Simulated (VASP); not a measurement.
Te2Mo, 6 atoms in the cell. The cell holds a slab with vacuum, 6 atoms: a = 3.320 Å, b = 6.208 Å, c = 34.218 Å, α = 90.00°, β = 90.00°, γ = 90.00°.  This cell differs from its parent crystal: biaxial strain -0.020, then relaxed in part.

```yaml
Program: VASP 6.6.1
Task: single point
Functional: PBE
Dispersion: D3(BJ)
Potentials_or_basis: VASP PAW PBE potentials, release 64 (Te, Mo_sv)
Cutoff: 520 eV
k_mesh: 10 × 6 × 1
Occupations: gaussian, width 0.1 eV
Spin: no spin polarisation
Dipole_correction: yes
Further_INCAR_settings: ALGO = Normal; EDIFF = 1e-07; NBANDS = 35
```

Potentials or basis: VASP PAW PBE potentials, release 64 (Te, Mo_sv).

The run is started by

```bash
$ cat potpaw_PBE.64/Te/POTCAR potpaw_PBE.64/Mo_sv/POTCAR > POTCAR
$ mpirun -np 1 vasp_std > vasp.out
```

Hardware: 1 thread of AMD EPYC 7R13 (shared host).

Problem. How long does it take, and how much memory?

Solution. It took 26 min on 1 thread of AMD EPYC 7R13 (shared host), peak memory 1 GiB. Counts: scf iterations 28, k points 24.
